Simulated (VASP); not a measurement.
# AlClF2 (P6_3/mmc) in VASP: further runs

AlClF2 is run at these levels: PBE; tasks: single point, relaxation of cell and atoms.

All numbers are computed with VASP 6.6.1; they aren't measurements. Logs are shortened: lines on timing, memory, paths and dates and some standing lists are left out, and cuts for length are marked.

## Step 1: The cell of the first run

Symmetry: P6_3/mmc, No. 194, hexagonal system. Conventional cell: a = 4.268 Å, b = 4.268 Å, c = 8.827 Å, α = 90.00°, β = 90.00°, γ = 120.00°. Within 2.3 Å of Al (site symmetry -6m2) lie 2 F at 1.73 Å. Within 3.3 Å of Cl (site symmetry -6m2) lie 3 Al at 2.46 Å and 6 F at 3.01 Å. Within 1.3 Å of F (site symmetry 3m) lie 1 F at 0.95 Å.

The cell was generated, and may not be a known phase.

## Step 2: Single point, PBE

File INCAR:

```
ALGO     = Normal         # electronic algorithm
EDIFF    = 1E-6           # SCF threshold, eV
ENCUT    = 520            # plane-wave cutoff, eV
GGA      = PE             # functional
ISIF     = 2              # what is computed and relaxed
ISMEAR   = 0              # smearing method
LASPH    = T              # aspherical terms in the spheres
LCHARG   = F              # write CHGCAR
LREAL    = F              # projectors in reciprocal space
LWAVE    = F              # write WAVECAR
NBANDS   = 34             # bands
NELM     = 60             # most SCF steps
PREC     = Accurate       # precision mode
SIGMA    = 0.1            # smearing width, eV
```

File KPOINTS:

```
k-points
0
Gamma
  6 6 2
```

File POSCAR:

```
AlClF2
1.0
    4.2679686800      0.0000000000      0.0000000000
   -2.1339843400      3.6961693000      0.0000000000
    0.0000000000      0.0000000000      8.8266805200
Al Cl F
2 2 4
Direct
    0.0000000000      0.0000000000      0.2500000000
    0.0000000000      0.0000000000      0.7500000000
    0.3333333300      0.6666666700      0.7500000000
    0.6666666700      0.3333333300      0.2500000000
    0.0000000000      0.0000000000      0.9462852100
    0.0000000000      0.0000000000      0.4462852100
    0.0000000000      0.0000000000      0.0537147900
    0.0000000000      0.0000000000      0.5537147900
```

Potentials or basis: VASP PAW PBE potentials, release 64 (Al, Cl, F).

The run is started by

```console
$ cat potpaw_PBE.64/Al/POTCAR potpaw_PBE.64/Cl/POTCAR potpaw_PBE.64/F/POTCAR > POTCAR
$ mpirun -np 1 vasp_std > vasp.out
```

OUTCAR:

```text
EDIFF = 1E-6
   ENCUT = 520
   GGA = PE
   ISIF = 2
   ISMEAR = 0
   LASPH = T
   LREAL = F
   NELM = 60
   PREC = Accurate

 ion  position               nearest neighbor table
   1  0.000  0.000  0.250-   6 1.73   7 1.73   4 2.46   4 2.46   4 2.46
   2  0.000  0.000  0.750-   5 1.73   8 1.73   3 2.46   3 2.46   3 2.46
   3  0.333  0.667  0.750-   2 2.46   2 2.46   2 2.46
   4  0.667  0.333  0.250-   1 2.46   1 2.46   1 2.46
   5  0.000  0.000  0.946-   7 0.95   2 1.73
   6  0.000  0.000  0.446-   8 0.95   1 1.73
   7  0.000  0.000  0.054-   5 0.95   1 1.73
   8  0.000  0.000  0.554-   6 0.95   2 1.73

 -----------------------------------------------------------------------------
|                                                                             |
|           W    W    AA    RRRRR   N    N  II  N    N   GGGG   !!!           |
|           W    W   A  A   R    R  NN   N  II  NN   N  G    G  !!!           |
|           W    W  A    A  R    R  N N  N  II  N N  N  G       !!!           |
|           W WW W  AAAAAA  RRRRR   N  N N  II  N  N N  G  GGG   !            |
|           WW  WW  A    A  R   R   N   NN  II  N   NN  G    G                |
|           W    W  A    A  R    R  N    N  II  N    N   GGGG   !!!           |
|                                                                             |
|     The distance between some ions is very small. Please check the          |
|     nearest-neighbor list in the OUTCAR file.                               |
|     I HOPE YOU KNOW WHAT YOU ARE DOING!                                     |
|                                                                             |
 -----------------------------------------------------------------------------

  LATTYP: Found a hexagonal cell.
 ALAT       =     4.2679686800
 C/A-ratio  =     2.0681221400

  Lattice vectors:

 A1 = (   4.2679686800,   0.0000000000,   0.0000000000)
 A2 = (  -2.1339843400,   3.6961693000,   0.0000000000)
 A3 = (   0.0000000000,   0.0000000000,   8.8266805200)

Analysis of symmetry for initial positions (statically):
=====================================================================
 Subroutine PRICEL returns:
 Original cell was already a primitive cell.

 Routine SETGRP: Setting up the symmetry group for a
 hexagonal supercell.

 Subroutine GETGRP returns: Found 24 space group operations
 (whereof 12 operations were pure point group operations)
 out of a pool of 24 trial point group operations.

The static configuration has the point symmetry D_3d.
 The point group associated with its full space group is D_6h.

Analysis of symmetry for dynamics (positions and initial velocities):
=====================================================================
 Subroutine PRICEL returns:
 Original cell was already a primitive cell.

 Routine SETGRP: Setting up the symmetry group for a
 hexagonal supercell.

 Subroutine GETGRP returns: Found 24 space group operations
 (whereof 12 operations were pure point group operations)
 out of a pool of 24 trial point group operations.

The dynamic configuration has the point symmetry D_3d.
 The point group associated with its full space group is D_6h.

 Subroutine INISYM returns: Found 24 space group operations
 (whereof 12 operations are pure point group operations),
 and found     1 'primitive' translations

----------------------------------------------------------------------------------------

                                     Primitive cell

  volume of cell :     139.2421

  direct lattice vectors                    reciprocal lattice vectors
     4.267968680  0.000000000  0.000000000     0.234303500  0.135275189  0.000000000
    -2.133984340  3.696169300  0.000000000     0.000000000  0.270550378  0.000000000
     0.000000000  0.000000000  8.826680520     0.000000000  0.000000000  0.113292874

  length of vectors
     4.267968680  4.267968680  8.826680520     0.270550378  0.270550378  0.113292874

  position of ions in fractional coordinates (direct lattice)
     0.000000000  0.000000000  0.250000000
     0.000000000  0.000000000  0.750000000
     0.333333330  0.666666670  0.750000000
     0.666666670  0.333333330  0.250000000
     0.000000000  0.000000000  0.946285210
     0.000000000  0.000000000  0.446285210
     0.000000000  0.000000000  0.053714790
     0.000000000  0.000000000  0.553714790

  ion indices of the primitive-cell ions
   primitive index   ion index
                 1           1
                 2           2
                 3           3
                 4           4
                 5           5
                 6           6
                 7           7
                 8           8

----------------------------------------------------------------------------------------

 KPOINTS: k-points

Automatic generation of k-mesh.
 Grid dimensions read from file:
 generate k-points for:    6    6    2

 Generating k-lattice:

  Cartesian coordinates                     Fractional coordinates (reciprocal lattice)
     0.039050583  0.022545865  0.000000000     0.166666667  0.000000000  0.000000000
     0.000000000  0.045091730  0.000000000     0.000000000  0.166666667  0.000000000
     0.000000000  0.000000000  0.056646437     0.000000000  0.000000000  0.500000000

  Length of vectors
     0.045091730  0.045091730  0.056646437

  Shift w.r.t. Gamma in fractional coordinates (k-lattice)
     0.000000000  0.000000000  0.000000000

 Subroutine IBZKPT returns following result:
 ===========================================

 Found     14 irreducible k-points:

 Following reciprocal coordinates:
            Coordinates               Weight
  0.000000  0.000000  0.000000      1.000000
  0.166667  0.000000  0.000000      6.000000
  0.333333  0.000000  0.000000      6.000000
  0.500000  0.000000  0.000000      3.000000
  0.166667  0.166667  0.000000      6.000000
  0.333333  0.166667  0.000000     12.000000
  0.333333  0.333333  0.000000      2.000000
  0.000000  0.000000  0.500000      1.000000
  0.166667  0.000000  0.500000      6.000000
  0.333333  0.000000  0.500000      6.000000
  0.500000  0.000000  0.500000      3.000000
  0.166667  0.166667  0.500000      6.000000
  0.333333  0.166667  0.500000     12.000000
  0.333333  0.333333  0.500000      2.000000
   k-points           NKPTS =     14   k-points in BZ     NKDIM =     14   number of bands    NBANDS=     34
   number of dos      NEDOS =    301   number of ions     NIONS =      8
   total plane-waves  NPLWV =  71680
   dimension x,y,z NGX =    32 NGY =   32 NGZ =   70
   dimension x,y,z NGXF=    64 NGYF=   64 NGZF=  140
   ions per type =               2   2   4
   NGX,Y,Z   is equivalent  to a cutoff of  12.46, 12.46, 13.18 a.u.
   NGXF,Y,Z  is equivalent  to a cutoff of  24.93, 24.93, 26.37 a.u.
 SYSTEM =  unknown system
   PREC   = accura    normal or accurate (medium, high low for compatibility)
   ISTART =      0    job   : 0-new  1-cont  2-samecut
   ICHARG =      2    charge: 1-file 2-atom 10-const
   ISPIN  =      1    spin polarized calculation?
   LNONCOLLINEAR =      F non collinear calculations
   LSORBIT =      F    spin-orbit coupling
   LASPH  =      T    aspherical Exc in radial PAW
   ENCUT  =  520.0 eV  38.22 Ry    6.18 a.u.   7.94  7.94 16.41*2*pi/ulx,y,z
   NELM   =     60;   NELMIN=  2; NELMDL= -5     # of ELM steps
   EDIFF  = 0.1E-05   stopping-criterion for ELM
   LREAL  =      F    real-space projection
   EDIFFG = 0.1E-04   stopping-criterion for IOM
   NSW    =      0    number of steps for IOM
   IBRION =     -1    ionic relax: 0-MD 1-quasi-New 2-CG
   NFREE  =      0    steps in history (QN), initial steepest desc. (CG)
   ISIF   =      2    stress and relaxation
   ISYM   =      2    0-nonsym 1-usesym 2-fastsym
   POTIM  = 0.5000    time-step for ionic-motion
   TEBEG  =    0.0;   TEEND  =   0.0 temperature during run
   PSTRESS=    0.0 pullay stress
   NELECT =      48.0000    total number of electrons
   NUPDOWN=      -1.0000    fix difference up-down
   EMIN   =  10.00;   EMAX   =-10.00  energy-range for DOS
   EFERMI =   0.00;   METHOD = LEGACY
   ISMEAR =     0;   SIGMA  =   0.10  broadening in eV -4-tet -1-fermi 0-gaus
   EFERMI_NEDOS =   21; number of points for ismear=-14 and -15
   IALGO  =     38    algorithm
   IMIX   =      4    mixing-type and parameters
     AMIX     =   0.40;   BMIX     =  1.00
     AMIX_MAG =   1.60;   BMIX_MAG =  1.00
  volume/ion in A,a.u.               =      17.41       117.46
  Fermi-wavevector in a.u.,A,eV,Ry     =   1.147885  2.169188 17.927583  1.317640
  Thomas-Fermi vector in A             =   2.284563
   LORBIT       =      0    0 simple, 1 ext, 2 COOP (PROOUT), +10 PAW based schemes
   GGA     = PE    functional components
   LHFCALC =     F    Hartree Fock is set to
   AEXX    =    0.0000 exact exchange contribution
   IVDW    =     0    specifies the selected vdW correction
   LEPSILON=     F    determine dielectric tensor
   LRPA    =     F    only Hartree local field effects (RPA)
 non-spin polarized calculation
 Gauss-broadening in eV      SIGMA  =   0.10
  energy-cutoff  :      520.00
  volume of cell :      139.24
 maximum number of plane-waves:      3786
 NGX is ok and might be reduce to    32
   NGX = 15   NGY = 15   NGZ = 33

 number of electron      48.0000029 magnetization

 Free energy of the ion-electron system (eV)
  ---------------------------------------------------
  ext. energy  EPLUGINS =         0.00000000
  ---------------------------------------------------
  free energy    TOTEN  =        17.67424550 eV

  energy without entropy =       17.68687759  energy(sigma->0) =       17.68056155

 E-fermi :   6.6072     XC(G=0):  -8.5298

 val. band max:        6.4345199569   @ k =   0.3333   0.3333   0.0000
 cond. band min:       6.6150091689   @ k =   0.1667   0.1667   0.0000
 fundamental gap:      0.1804892120
 Fermi energy:         6.6072113585

 k-point     1 :       0.0000    0.0000    0.0000
  band No.  band energies     occupation
      1     -43.2610      2.00000
      2     -43.2601      2.00000
      3     -20.8012      2.00000
      4     -20.6218      2.00000
      5     -15.1565      2.00000
      6     -14.7025      2.00000
[... 507 lines left out ...]
     33      12.0732      0.00000
     34      12.0732      0.00000

------------------------ aborting loop because EDIFF is reached ----------------------------------------

  FORCE on cell =-STRESS in cart. coord.  units (eV):
  Direction    XX          YY          ZZ          XY          YZ          ZX
  --------------------------------------------------------------------------------------
  -------------------------------------------------------------------------------------
  Total       10.5968881     10.5968881    217.7380496      0.0000000      0.0000000     -0.0000000
  in kB      121.9322091    121.9322092   2505.3847164      0.0000000      0.0000000     -0.0000000
  external PRESSURE =     916.4163782 kB  Pullay stress =       0.0000000 kB

 VOLUME and BASIS-vectors are now :
 -----------------------------------------------------------------------------
  energy-cutoff  :      520.00
  volume of cell :      139.24
      direct lattice vectors                 reciprocal lattice vectors
     4.267968680  0.000000000  0.000000000     0.234303500  0.135275189  0.000000000
    -2.133984340  3.696169300  0.000000000     0.000000000  0.270550378  0.000000000
     0.000000000  0.000000000  8.826680520     0.000000000  0.000000000  0.113292874

 POSITION                                       TOTAL-FORCE (eV/Angst)
 -----------------------------------------------------------------------------------
      0.00000      0.00000      2.20667         0.000000      0.000000      0.000000
      0.00000      0.00000      6.62001         0.000000     -0.000000      0.000000
     -0.00000      2.46411      6.62001         0.000000      0.000000      0.000000
      2.13398      1.23206      2.20667        -0.000000      0.000000      0.000000
      0.00000      0.00000      8.35256         0.000000     -0.000000    -86.599653
      0.00000      0.00000      3.93922         0.000000      0.000000    -86.599653
      0.00000      0.00000      0.47412         0.000000      0.000000     86.599653
      0.00000      0.00000      4.88746         0.000000     -0.000000     86.599653
 -----------------------------------------------------------------------------------
    total drift:                                0.000000     -0.000000     -0.000000

  FREE ENERGIE OF THE ION-ELECTRON SYSTEM (eV)
  ---------------------------------------------------
  free  energy   TOTEN  =        17.6742455015 eV

  energy  without entropy=       17.6868775946  energy(sigma->0) =       17.68056155
```

Wall time 27 s (1 thread of Intel Xeon 6975P-C (Granite Rapids), shared host); peak memory 0.26 GiB.

What came out:

| Quantity | Value |
| --- | --- |
| Free energy | 17.6742 eV |
| Pressure | 91.6 GPa |
| Largest force | 86.600 eV/Å |
| Band gap on the k mesh | zero (bands 24 and 25 overlap by 0.75 eV) |

Forces on the atoms (eV/Å):
```
Al    0.000   0.000   0.000
Al    0.000   0.000   0.000
Cl    0.000   0.000   0.000
Cl    0.000   0.000   0.000
F     0.000   0.000 -86.600
F     0.000   0.000 -86.600
F     0.000   0.000  86.600
F     0.000   0.000  86.600
```

Stress tensor (GPa, compression positive):
```
 12.19   0.00   0.00
  0.00  12.19   0.00
  0.00   0.00 250.54
```

Caveat: the standard files for N, O and F lose accuracy on very short bonds; the stress differs along the axes, from 12 to 251 GPa; forces of over 1 eV/Å act on the atoms, so gaps and moduli don't describe the material at rest.

## Step 3: Single point, PBE

This run uses another cell than the first one, of 25.23 Å³/atom.

File INCAR:

```
SYSTEM = AlClF2
PREC = Accurate ; ENCUT = 520
EDIFF = 1E-7 ; ISMEAR = 0
SIGMA = 0.1 ; LREAL = .FALSE.
LASPH = .TRUE. ; NELM = 60
ALGO = Normal ; ISIF = 2
LWAVE = .FALSE. ; LCHARG = .TRUE.
GGA = PE ; LELF = .TRUE.
LVHAR = .TRUE. ; NBANDS = 34
```

File KPOINTS:

```
regular mesh
0
G
  6 6 2
  0 0 0
```

File POSCAR:

```
AlClF2
1.0
    4.3005832976      0.0000000000      0.0000000000
   -2.1502916488      3.7244143868      0.0000000000
    0.0000000000      0.0000000000     12.6011303270
Al Cl F
2 2 4
Direct
    0.0000000000      0.0000000000      0.2500000000
    0.0000000000      0.0000000000      0.7500000000
    0.3333333333      0.6666666667      0.7500000000
    0.6666666667      0.3333333333      0.2500000000
    0.0000000000      0.0000000000      0.8806684186
    0.0000000000      0.0000000000      0.3806684186
    0.0000000000      0.0000000000      0.1193315814
    0.0000000000      0.0000000000      0.6193315814
```

Potentials or basis: VASP PAW PBE potentials, release 64 (Al, Cl, F).

The run is started by

```console
$ cat potpaw_PBE.64/Al/POTCAR potpaw_PBE.64/Cl/POTCAR potpaw_PBE.64/F/POTCAR > POTCAR
$ mpirun -np 1 vasp_std > vasp.out
```

Wall time 42 s (1 thread of Intel Xeon 6975P-C (Granite Rapids), shared host); peak memory 0.33 GiB.

The run converged. Its results:

* Free energy: -37.0581 eV
* Pressure: 0.2 GPa
* Largest force: 0.171 eV/Å
* Band gap on the k mesh: 4.12 eV (least direct gap 4.80 eV)

Forces in eV/Å, atoms in the order of the input:
```
Al   0.000  0.000  0.000
Al   0.000  0.000  0.000
Cl   0.000  0.000  0.000
Cl   0.000  0.000  0.000
F    0.000  0.000  0.171
F    0.000  0.000  0.171
F    0.000  0.000 -0.171
F    0.000  0.000 -0.171
```

Stress tensor (GPa, compression positive):
```
-0.18  0.00  0.00
 0.00 -0.18  0.00
 0.00  0.00  1.06
```

Levels at points of the mesh, in eV from the valence-band top:
| k point | band 21 | band 22 | band 23 | band 24 | band 25 | band 26 | band 27 | band 28 |
| --- | --- | --- | --- | --- | --- | --- | --- | --- |
| (0.00, 0.00, 0.00) | -0.92 | -0.92 | -0.76 | -0.69 | 4.12 | 4.31 | 7.34 | 7.34 |
| (0.50, 0.00, 0.00) | -0.65 | -0.60 | -0.08 | -0.07 | 5.64 | 5.70 | 8.43 | 8.56 |
| (0.00, 0.00, 0.50) | -0.94 | -0.94 | -0.72 | -0.72 | 4.21 | 4.21 | 7.34 | 7.34 |
| (0.50, 0.00, 0.50) | -0.63 | -0.63 | -0.07 | -0.07 | 5.67 | 5.67 | 8.49 | 8.49 |

Caveat: this functional lacks dispersion, which binds layers or chains, so the pressure and a relaxed spacing across them are unreliable. A k mesh can miss the band edges.

## Step 4: Single point, PBE

This run uses another cell than the first one, of 26.54 Å³/atom.

File INCAR:

```
SYSTEM = AlClF2
ALGO = Normal
EDIFF = 1E-6
ENCUT = 520
GGA = PE
ISIF = 2
ISMEAR = 0
LASPH = .True.
LCHARG = .True.
LELF = .True.
LREAL = .False.
LVHAR = .True.
LWAVE = .False.
NBANDS = 34
NELM = 100
PREC = Accurate
SIGMA = 0.02
```

File KPOINTS:

```
k-points
0
Gamma
  6 6 2
  0 0 0
```

File POSCAR:

```
AlClF2
1.0
    4.3004214984      0.0000000000      0.0000000000
   -2.1502107492      3.7242742646      0.0000000000
    0.0000000000      0.0000000000     13.2552938995
Al Cl F
2 2 4
Direct
    0.0000000000      0.0000000000      0.2500000000
    0.0000000000      0.0000000000      0.7500000000
    0.3333333333      0.6666666667      0.7500000000
    0.6666666667      0.3333333333      0.2500000000
    0.0000000000      0.0000000000      0.8743057994
    0.0000000000      0.0000000000      0.3743057994
    0.0000000000      0.0000000000      0.1256942006
    0.0000000000      0.0000000000      0.6256942006
```

The run is started by

```console
$ cat potpaw_PBE.64/Al/POTCAR potpaw_PBE.64/Cl/POTCAR potpaw_PBE.64/F/POTCAR > POTCAR
$ mpirun -np 1 vasp_std > vasp.out
```

Wall time 41 s (1 thread of Intel Xeon 6975P-C (Granite Rapids), shared host); peak memory 0.34 GiB.

Results (log left out):

```yaml
Free_energy: -37.0684 eV
Pressure: 0.1 GPa
Largest_force: 0.161 eV/Å
Band_gap_on_the_k_mesh: 4.14 eV (least direct gap 4.84 eV)
```

Forces in eV/Å, atoms in the order of the input:
```
Al   0.000  0.000  0.000
Al   0.000  0.000  0.000
Cl   0.000  0.000  0.000
Cl   0.000  0.000  0.000
F    0.000  0.000  0.161
F    0.000  0.000  0.161
F    0.000  0.000 -0.161
F    0.000  0.000 -0.161
```

Stress tensor (GPa, compression positive):
```
-0.18  0.00  0.00
 0.00 -0.18  0.00
 0.00  0.00  0.69
```

Levels at points of the mesh, in eV from the valence-band top:
| k point | band 21 | band 22 | band 23 | band 24 | band 25 | band 26 | band 27 | band 28 |
| --- | --- | --- | --- | --- | --- | --- | --- | --- |
| (0.00, 0.00, 0.00) | -0.93 | -0.93 | -0.74 | -0.70 | 4.14 | 4.28 | 7.34 | 7.34 |
| (0.50, 0.00, 0.00) | -0.64 | -0.62 | -0.08 | -0.07 | 5.64 | 5.68 | 8.44 | 8.54 |
| (0.00, 0.00, 0.50) | -0.94 | -0.94 | -0.72 | -0.72 | 4.21 | 4.21 | 7.34 | 7.34 |
| (0.50, 0.00, 0.50) | -0.63 | -0.63 | -0.07 | -0.07 | 5.66 | 5.66 | 8.48 | 8.48 |

Caveat: this functional lacks dispersion, which binds layers or chains, so the pressure and a relaxed spacing across them are unreliable. A k mesh can miss the band edges.

(Part 1 of 2 ends here.)

The gap in the log of VASP goes by the Fermi energy; the results here count the filled bands.